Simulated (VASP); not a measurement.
# Co (P6_3/mmc) in VASP: notebook, part 2 of 2

VASP 6.6.1. The steps go on from the part before.

**4. Single point, PBE**

The input, INCAR:

```
SYSTEM = Co
ALGO = Normal
EDIFF = 1E-6
ENCUT = 520
GGA = PE
ISIF = 2
ISMEAR = -1
LASPH = .True.
LCHARG = .False.
LREAL = .False.
LWAVE = .False.
NBANDS = 16
NELM = 60
PREC = Accurate
SIGMA = 0.1
```

The input, KPOINTS:

```
k-points
0
Gamma
  2 2 2
  0 0 0
```

The input, POSCAR:

```
Co
1.0
    2.4583936733      0.0000000000      0.0000000000
   -1.2291968366      2.1290313736      0.0000000000
    0.0000000000      0.0000000000      3.9606917934
Co
2
Direct
    0.3333333333      0.6666666667      0.2500000000
    0.6666666667      0.3333333333      0.7500000000
```

Run with:

```
> cat potpaw_PBE.64/Co/POTCAR > POTCAR
> mpirun -np 1 vasp_std > vasp.out
```

It took 4.7 s on 1 thread of Intel Xeon 8259CL, shared host; peak memory 0.12 GiB.

The run converged. Its results:

```yaml
Free_energy: -11.6968 eV
Pressure: 14.1 GPa
Band_gap_on_the_k_mesh: zero (band 9 reaches 11.25 eV, above the bottom of band 10 at 10.89 eV)
```

Stress tensor (GPa, compression positive):
```
15.21  0.00  0.00
 0.00 15.21  0.00
 0.00  0.00 11.83
```

Levels at points of the mesh, in eV from the Fermi level:
```
           k point  band 5  band 6  band 7  band 8  band 9  band 10  band 11  band 12  band 13  band 14
(0.00, 0.00, 0.00)   -1.85   -1.85   -1.81   -1.11   -1.11    -0.17     0.14     0.14     7.17    21.84
(0.50, 0.00, 0.00)   -2.06   -1.86   -1.48   -0.07    0.10     0.41     1.84     3.79    10.27    10.61
(0.00, 0.00, 0.50)   -2.24   -2.24   -2.24   -2.24   -0.25    -0.25    -0.25    -0.25    15.65    15.65
(0.50, 0.00, 0.50)   -0.99   -0.99   -0.35   -0.35    0.04     0.04     1.72     1.72     7.93     7.93
```

Caveat: the k points lie up to 1.48 Å⁻¹ apart; the run has no spin polarisation.

**5. Single point, PBE**

The input, INCAR:

```
SYSTEM = Co
ALGO     = Normal         ! electronic algorithm
EDIFF    = 1E-7           ! SCF threshold, eV
ENCUT    = 520            ! plane-wave cutoff, eV
GGA      = PE             ! functional
ISIF     = 2              ! what is computed and relaxed
ISMEAR   = -1             ! smearing method
LASPH    = .TRUE.         ! aspherical terms in the spheres
LCHARG   = .FALSE.        ! write CHGCAR
LREAL    = .FALSE.        ! projectors in reciprocal space
LWAVE    = .FALSE.        ! write WAVECAR
NBANDS   = 16             ! bands
NELM     = 80             ! most SCF steps
PREC     = Accurate       ! precision mode
SIGMA    = 0.1            ! smearing width, eV
```

The input, KPOINTS:

```
k-points
0
G
  4 4 2
  0 0 0
```

POSCAR is that of step 4.

Potentials or basis: VASP PAW PBE potentials, release 64 (Co).

Run with:

```
> cat potpaw_PBE.64/Co/POTCAR > POTCAR
> mpirun -np 1 vasp_std > vasp.out
```

OUTCAR:

```text
SYSTEM = Co
   EDIFF = 1E-7
   ENCUT = 520
   GGA = PE
   ISIF = 2
   ISMEAR = -1
   LASPH = .TRUE.
   LREAL = .FALSE.
   NELM = 80
   PREC = Accurate

 ion  position               nearest neighbor table
   1  0.333  0.667  0.250-   2 2.44   2 2.44   2 2.44   2 2.44   2 2.44   2 2.44
   2  0.667  0.333  0.750-   1 2.44   1 2.44   1 2.44   1 2.44   1 2.44   1 2.44

  LATTYP: Found a hexagonal cell.
 ALAT       =     2.4583936733
 C/A-ratio  =     1.6110893208

  Lattice vectors:

 A1 = (   2.4583936733,   0.0000000000,   0.0000000000)
 A2 = (  -1.2291968366,   2.1290313736,   0.0000000000)
 A3 = (   0.0000000000,   0.0000000000,   3.9606917934)

Analysis of symmetry for initial positions (statically):
=====================================================================
 Subroutine PRICEL returns:
 Original cell was already a primitive cell.

 Routine SETGRP: Setting up the symmetry group for a
 hexagonal supercell.

 Subroutine GETGRP returns: Found 24 space group operations
 (whereof 12 operations were pure point group operations)
 out of a pool of 24 trial point group operations.

The static configuration has the point symmetry D_3d.
 The point group associated with its full space group is D_6h.

Analysis of symmetry for dynamics (positions and initial velocities):
=====================================================================
 Subroutine PRICEL returns:
 Original cell was already a primitive cell.

 Routine SETGRP: Setting up the symmetry group for a
 hexagonal supercell.

 Subroutine GETGRP returns: Found 24 space group operations
 (whereof 12 operations were pure point group operations)
 out of a pool of 24 trial point group operations.

The dynamic configuration has the point symmetry D_3d.
 The point group associated with its full space group is D_6h.

 Subroutine INISYM returns: Found 24 space group operations
 (whereof 12 operations are pure point group operations),
 and found     1 'primitive' translations

[... 94 lines left out ...]
   IALGO  =     38    algorithm
   IMIX   =      4    mixing-type and parameters
     AMIX     =   0.40;   BMIX     =  1.00
     AMIX_MAG =   1.60;   BMIX_MAG =  1.00
  volume/ion in A,a.u.               =      10.37        69.95
  Fermi-wavevector in a.u.,A,eV,Ry     =   1.561819  2.951411 33.188418  2.439280
  Thomas-Fermi vector in A             =   2.664829
   LORBIT       =      0    0 simple, 1 ext, 2 COOP (PROOUT), +10 PAW based schemes
   GGA     = PE    functional components
   LHFCALC =     F    Hartree Fock is set to
   AEXX    =    0.0000 exact exchange contribution
   IVDW    =     0    specifies the selected vdW correction
   LEPSILON=     F    determine dielectric tensor
   LRPA    =     F    only Hartree local field effects (RPA)
 non-spin polarized calculation
  energy-cutoff  :      520.00
  volume of cell :       20.73
 maximum number of plane-waves:       573
   NGX =  9   NGY =  9   NGZ = 15

 number of electron      17.9999974 magnetization

 Free energy of the ion-electron system (eV)
  ---------------------------------------------------
  ext. energy  EPLUGINS =         0.00000000
  ---------------------------------------------------
  free energy    TOTEN  =       -13.86143918 eV

  energy without entropy =      -13.72352333  energy(sigma->0) =      -13.79248125

 E-fermi :  10.9480     XC(G=0): -13.6883

 val. band max:       10.8137516876   @ k =   0.0000   0.0000   0.0000
 cond. band min:      10.9750929518   @ k =   0.0000   0.0000   0.0000
 fundamental gap:      0.1613412642
 Fermi energy:        10.9480410073

 k-point     1 :       0.0000    0.0000    0.0000
  band No.  band energies     occupation
      1       1.7301      2.00000
      2       6.0019      2.00000
      3       8.9701      2.00000
      4       9.0117      2.00000
      5       9.0117      2.00000
      6       9.3777      2.00000
[... 129 lines left out ...]
      3       8.0537      2.00000
      4       8.0537      2.00000
      5       8.5062      2.00000
      6       8.5062      2.00000
[... 8 lines left out ...]
     15      23.1590      0.00000
     16      23.1590      0.00000

------------------------ aborting loop because EDIFF is reached ----------------------------------------

  FORCE on cell =-STRESS in cart. coord.  units (eV):
  Direction    XX          YY          ZZ          XY          YZ          ZX
  --------------------------------------------------------------------------------------
  -------------------------------------------------------------------------------------
  Total       -0.7262534     -0.7262534      0.3054398     -0.0000000      0.0000000      0.0000000
  in kB      -56.1298947    -56.1298947     23.6065003     -0.0000000      0.0000000      0.0000000
  external PRESSURE =     -29.5510964 kB  Pullay stress =       0.0000000 kB

 VOLUME and BASIS-vectors are now :
 -----------------------------------------------------------------------------
  energy-cutoff  :      520.00
  volume of cell :       20.73
      direct lattice vectors                 reciprocal lattice vectors
     2.458393673  0.000000000  0.000000000     0.406769677  0.234848582  0.000000000
    -1.229196837  2.129031374  0.000000000     0.000000000  0.469697165  0.000000000
     0.000000000  0.000000000  3.960691793     0.000000000  0.000000000  0.252481145

 POSITION                                       TOTAL-FORCE (eV/Angst)
 -----------------------------------------------------------------------------------
     -0.00000      1.41935      0.99017         0.000000     -0.000000      0.000000
      1.22920      0.70968      2.97052        -0.000000      0.000000      0.000000
 -----------------------------------------------------------------------------------
    total drift:                               -0.000000     -0.000000     -0.000000

  FREE ENERGIE OF THE ION-ELECTRON SYSTEM (eV)
  ---------------------------------------------------
  free  energy   TOTEN  =       -13.8614391758 eV

  energy  without entropy=      -13.7235233339  energy(sigma->0) =      -13.79248125
```

It took 5.6 s on 1 thread of Intel Xeon 8259CL, shared host; peak memory 0.12 GiB.

Results:

* Free energy: -13.8614 eV
* Pressure: -3.0 GPa
* Band gap on the k mesh: zero (band 9 reaches 11.25 eV, above the bottom of band 10 at 10.25 eV)

Stress tensor (GPa, compression positive):
```
-5.61  0.00  0.00
 0.00 -5.61  0.00
 0.00  0.00  2.36
```

Caveat: the k points lie up to 0.79 Å⁻¹ apart; the run has no spin polarisation.

**6. Single point, PBE**

The input, INCAR:

```
ALGO     = Normal         # electronic algorithm
EDIFF    = 1E-6           # SCF threshold, eV
ENCUT    = 520            # plane-wave cutoff, eV
GGA      = PE             # functional
ISIF     = 2              # what is computed and relaxed
ISMEAR   = -1             # smearing method
LASPH    = True           # aspherical terms in the spheres
LCHARG   = False          # write CHGCAR
LREAL    = False          # projectors in reciprocal space
LWAVE    = False          # write WAVECAR
NBANDS   = 16             # bands
NELM     = 80             # most SCF steps
PREC     = Accurate       # precision mode
SIGMA    = 0.1            # smearing width, eV
```

The input, KPOINTS:

```
k-points
0
Gamma
  5 5 3
```

POSCAR is that of step 5.

Potentials or basis: VASP PAW PBE potentials, release 64 (Co).

Run with:

```
> cat potpaw_PBE.64/Co/POTCAR > POTCAR
> mpirun -np 1 vasp_std > vasp.out
```

Run time: 5.3 s. Hardware: 1 thread of Intel Xeon 8259CL, shared host; peak memory 0.12 GiB.

It converged, with:

```yaml
Free_energy: -13.6160 eV
Pressure: 0.3 GPa
Band_gap_on_the_k_mesh: zero (band 9 reaches 10.99 eV, above the bottom of band 10 at 9.84 eV)
```

Stress tensor (GPa, compression positive):
```
 1.29  0.00  0.00
 0.00  1.29  0.00
 0.00  0.00 -1.69
```

Levels at points of the mesh, in eV from the Fermi level:
```tsv
k point	band 5	band 6	band 7	band 8	band 9	band 10	band 11	band 12	band 13	band 14
(0.00, 0.00, 0.00)	-1.89	-1.55	-1.55	-1.14	-1.14	0.03	0.10	0.10	7.32	22.29
```

Caveat: the k points lie up to 0.59 Å⁻¹ apart; the run has no spin polarisation. Spin polarisation is off, so any magnetic state and its effect on volume and gap are missing.

**7. Overview**

| k mesh | cutoff (eV) | smearing | gap on the mesh (eV) | pressure (GPa) |
| --- | --- | --- | --- | --- |
| 15 × 15 × 8 | 600 | methfessel-paxton 0.6 eV | none | -0.5 |
| 15 × 15 × 8 | 600 | methfessel-paxton 1 eV | none | -0.2 |
| 2 × 2 × 2 | 520 | fermi-dirac 0.1 eV | none | 14.1 |
| 4 × 4 × 2 | 520 | fermi-dirac 0.1 eV | none | -3.0 |
| 5 × 5 × 3 | 520 | fermi-dirac 0.1 eV | none | 0.3 |

Alike in all rows: task single point; level PBE; potentials or basis VASP PAW PBE potentials, release 64 (Co); no spin polarisation; cell as given.

Caveats: some runs use coarse meshes; the run has no spin polarisation.

Total energies depend on the potentials used, so only differences within one code and one set of settings carry meaning.
